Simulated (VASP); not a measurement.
# ZrS2 (r.ap) in VASP: single point with PBE

Aim: the single point of ZrS2 (r.ap) with PBE.

Everything below comes from runs of VASP 6.6.1. Logs are shortened: lines on timing, memory, paths and dates and some standing lists are left out, and cuts for length are marked.

### Step 1. The cell of the first run

The cell holds a slab with vacuum, 3 atoms: a = 3.619 Å, b = 3.619 Å, c = 22.500 Å, α = 90.00°, β = 90.00°, γ = 120.00°.

### Step 2. Single point, PBE

INCAR

```
SYSTEM = ZrS2
  PREC = Accurate
  ENCUT = 400
  EDIFF = 1E-6
  ISMEAR = 0
  SIGMA = 0.04
  LREAL = .FALSE.
  LASPH = .TRUE.
  NELM = 120
  ALGO = Normal
  ISIF = 2
  LWAVE = .FALSE.
  LCHARG = .TRUE.
  LDIPOL = .TRUE.
  IDIPOL = 3
  DIPOL = 0.5 0.5 0.401
  GGA = PE
  LELF = .TRUE.
  LVHAR = .TRUE.
  LVACPOTAV = .TRUE.
  NBANDS = 19
  GGA_COMPAT = .FALSE.
  NELMDL = -8
```

KPOINTS

```
Automatic mesh
0
G
  12 12 1
  0 0 0
```

POSCAR

```
ZrS2
1.0
    3.6188152177      0.0000000000      0.0000000000
   -1.8094076088      3.1339859101      0.0000000000
    0.0000000000      0.0000000000     22.5000000000
S Zr
2 1
Direct
    0.3333333333      0.6666666667      0.3353558198
    0.6666666667      0.3333333333      0.4660984062
    0.0000000000      0.0000000000      0.4005680329
```

Potentials or basis: VASP PAW PBE potentials, release 64 (S, Zr_sv).

Command:

```console
$ cat potpaw_PBE.64/S/POTCAR potpaw_PBE.64/Zr_sv/POTCAR > POTCAR
$ mpirun -np 1 vasp_std > vasp.out
```

OUTCAR:

```text
SYSTEM = ZrS2
   PREC = Accurate
   ENCUT = 400
   EDIFF = 1E-6
   ISMEAR = 0
   LREAL = .FALSE.
   LASPH = .TRUE.
   NELM = 120
   ISIF = 2
   GGA = PE
   NELMDL = -8

 ion  position               nearest neighbor table
   1  0.333  0.667  0.335-   3 2.55   3 2.55   3 2.55
   2  0.667  0.333  0.466-   3 2.56   3 2.56   3 2.56
   3  0.000  0.000  0.401-   1 2.55   1 2.55   1 2.55   2 2.56   2 2.56   2 2.56

  LATTYP: Found a hexagonal cell.
 ALAT       =     3.6188152177
 C/A-ratio  =     6.2175045274

  Lattice vectors:

 A1 = (   3.6188152177,   0.0000000000,   0.0000000000)
 A2 = (  -1.8094076088,   3.1339859101,   0.0000000000)
 A3 = (   0.0000000000,   0.0000000000,  22.5000000000)

Analysis of symmetry for initial positions (statically):
=====================================================================
 Subroutine PRICEL returns:
 Original cell was already a primitive cell.

 Routine SETGRP: Setting up the symmetry group for a
 hexagonal supercell.

 Subroutine GETGRP returns: Found  6 space group operations
 (whereof  6 operations were pure point group operations)
 out of a pool of 24 trial point group operations.

The static configuration has the point symmetry C_3v.

Analysis of symmetry for dynamics (positions and initial velocities):
=====================================================================
 Subroutine PRICEL returns:
 Original cell was already a primitive cell.

 Routine SETGRP: Setting up the symmetry group for a
 hexagonal supercell.

 Subroutine GETGRP returns: Found  6 space group operations
 (whereof  6 operations were pure point group operations)
 out of a pool of 24 trial point group operations.

The dynamic configuration has the point symmetry C_3v.

 Subroutine INISYM returns: Found  6 space group operations
 (whereof  6 operations are pure point group operations),
 and found     1 'primitive' translations

----------------------------------------------------------------------------------------

                                     Primitive cell

  volume of cell :     255.1796

  direct lattice vectors                    reciprocal lattice vectors
     3.618815218  0.000000000  0.000000000     0.276333535  0.159541241  0.000000000
    -1.809407609  3.133985910  0.000000000     0.000000000  0.319082481  0.000000000
     0.000000000  0.000000000 22.500000000     0.000000000  0.000000000  0.044444444

[... 81 lines left out ...]
   EDIFFG = 0.1E-04   stopping-criterion for IOM
   NSW    =      0    number of steps for IOM
   IBRION =     -1    ionic relax: 0-MD 1-quasi-New 2-CG
   NFREE  =      0    steps in history (QN), initial steepest desc. (CG)
   ISIF   =      2    stress and relaxation
   ISYM   =      2    0-nonsym 1-usesym 2-fastsym
   POTIM  = 0.5000    time-step for ionic-motion
   TEBEG  =    0.0;   TEEND  =   0.0 temperature during run
   PSTRESS=    0.0 pullay stress
   NELECT =      24.0000    total number of electrons
   NUPDOWN=      -1.0000    fix difference up-down
   EMIN   =  10.00;   EMAX   =-10.00  energy-range for DOS
   EFERMI =   0.00;   METHOD = LEGACY
   ISMEAR =     0;   SIGMA  =   0.04  broadening in eV -4-tet -1-fermi 0-gaus
   EFERMI_NEDOS =   21; number of points for ismear=-14 and -15
   IALGO  =     38    algorithm
   IMIX   =      4    mixing-type and parameters
     AMIX     =   0.40;   BMIX     =  1.00
     AMIX_MAG =   1.60;   BMIX_MAG =  1.00
  volume/ion in A,a.u.               =      85.06       574.01
  Fermi-wavevector in a.u.,A,eV,Ry     =   0.744498  1.406896  7.541390  0.554277
  Thomas-Fermi vector in A             =   1.839863
   LORBIT       =      0    0 simple, 1 ext, 2 COOP (PROOUT), +10 PAW based schemes
   GGA     = PE    functional components
   LHFCALC =     F    Hartree Fock is set to
   AEXX    =    0.0000 exact exchange contribution
   IVDW    =     0    specifies the selected vdW correction
   LEPSILON=     F    determine dielectric tensor
   LRPA    =     F    only Hartree local field effects (RPA)
 non-spin polarized calculation
 Gauss-broadening in eV      SIGMA  =   0.04
  energy-cutoff  :      400.00
  volume of cell :      255.18
 maximum number of plane-waves:      4672
 NGX is ok and might be reduce to    24
   NGX = 11   NGY = 11   NGZ = 73

 dipolmoment           0.000000      0.000000     -0.000000 electrons x Angstroem

 number of electron      24.0000004 magnetization

 dipolmoment           0.000000      0.000000      0.001437 electrons x Angstroem

 Free energy of the ion-electron system (eV)
  ---------------------------------------------------
  ext. energy  EPLUGINS =         0.00000000
  ---------------------------------------------------
  free energy    TOTEN  =       -21.41057830 eV

  energy without entropy =      -21.41057830  energy(sigma->0) =      -21.41057830

 E-fermi :  -3.0872     XC(G=0):  -2.9745

 val. band max:       -3.4305239798   @ k =   0.0000   0.0000   0.0000
 cond. band min:      -2.4238559797   @ k =   0.5000  -0.0000   0.0000
 fundamental gap:      1.0066680001
 Fermi energy:        -3.0871519732

 k-point     1 :       0.0000    0.0000    0.0000
  band No.  band energies     occupation
      1     -52.2737      2.00000
      2     -30.3507      2.00000
      3     -30.1817      2.00000
      4     -30.1817      2.00000
      5     -15.9495      2.00000
      6     -14.8007      2.00000
[... 395 lines left out ...]
      6     -14.7261      2.00000
[... 11 lines left out ...]
     18       5.1329      0.00000
     19       5.6752      0.00000

------------------------ aborting loop because EDIFF is reached ----------------------------------------

  FORCE on cell =-STRESS in cart. coord.  units (eV):
  Direction    XX          YY          ZZ          XY          YZ          ZX
  --------------------------------------------------------------------------------------
  -------------------------------------------------------------------------------------
  Total        1.3581120      1.3581120      0.2640444      0.0000000      0.0000000      0.0000000
  in kB        8.5270771      8.5270771      1.6578363      0.0000000      0.0000000      0.0000000
  external PRESSURE =       6.2373301 kB  Pullay stress =       0.0000000 kB

 VOLUME and BASIS-vectors are now :
 -----------------------------------------------------------------------------
  energy-cutoff  :      400.00
  volume of cell :      255.18
      direct lattice vectors                 reciprocal lattice vectors
     3.618815218  0.000000000  0.000000000     0.276333535  0.159541241  0.000000000
    -1.809407609  3.133985910  0.000000000     0.000000000  0.319082481  0.000000000
     0.000000000  0.000000000 22.500000000     0.000000000  0.000000000  0.044444444

 POSITION                                       TOTAL-FORCE (eV/Angst)
 -----------------------------------------------------------------------------------
     -0.00000      2.08932      7.54551         0.000000      0.000000     -0.134988
      1.80941      1.04466     10.48721        -0.000000     -0.000000      0.075167
      0.00000      0.00000      9.01278        -0.000000      0.000000      0.059821
 -----------------------------------------------------------------------------------
    total drift:                               -0.000000      0.000000      0.000555

  FREE ENERGIE OF THE ION-ELECTRON SYSTEM (eV)
  ---------------------------------------------------
  free  energy   TOTEN  =       -21.4105783049 eV

  energy  without entropy=      -21.4105783049  energy(sigma->0) =      -21.41057830

 vacuum level on the upper side and lower side of the slab         2.914         2.891
```

Wall time 90 s (1 thread of Intel Xeon 6975P-C, shared host); peak memory 0.3 GiB.

Results:

```yaml
Free_energy: -21.4106 eV
Largest_force: 0.135 eV/Å
Band_gap_on_the_k_mesh: 1.01 eV, indirect (least direct gap 1.68 eV)
```

Forces on the atoms (eV/Å):
```
S    0.000  0.000 -0.135
S    0.000  0.000  0.075
Zr   0.000  0.000  0.060
```
